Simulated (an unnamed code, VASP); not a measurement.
## GaAs4: VASP beside the unnamed code

```
Ga As
1.0
     5.09404    0.00000    0.00000
     0.00000    5.09404    0.00000
     0.00000    0.00000    5.09404
Ga As
1 4
Direct
  0.50000 0.50000 0.50000
  0.50000 0.00000 0.00000
  0.00000 0.50000 0.00000
  0.00000 0.00000 0.50000
  0.00000 0.00000 0.00000
```

Alike in both runs: task single point; functional PBE; k mesh 4 × 4 × 4; occupations gaussian, width 0.1 eV; no spin polarisation.

|  | VASP | unnamed code |
| --- | --- | --- |
| version | VASP 6.6.1 | unnamed code |
| potentials or method | VASP PAW PBE potentials, release 64 (Ga_d, As) | scalar-relativistic, plane waves, PAW |
| plane-wave cutoff (eV) | 520 | 420 |
| valence electrons in the cell | 33 | 73 |

```tsv
	VASP	unnamed code	unnamed code less VASP
gap on the k mesh at the Fermi level (eV)	none	none	-
pressure (GPa)	-2.2	-2.3	-0.10
```

A gap of «none» marks a metal or a gap that the smearing closes. With one functional, cell and mesh, what is left measures potentials, basis and numerics. VASP's potentials hold 33 valence electrons a cell and the unnamed code's 73, so a difference there can come from the potentials and not from the codes.

How long it took:

|  | VASP | unnamed code |
| --- | --- | --- |
| wall time | not given | 7.6 s |
| run on | 1 core | 1 thread |
| processor | AMD EPYC 9R45 (Zen 5) | Intel Xeon at 2.5 GHz (Skylake/Cascade Lake) |
| launch command | `mpirun -np 1 vasp_std > vasp.out` | `dft run input.yaml --threads 1 --pin off --max-ram 2560MiB --backend cpu --events-out ev --progress --plain --runs-dir out` |

Each run was timed once on a host shared with other jobs, which can slow it. A run may also have computed things that aren't shown. The unnamed code was a development build.
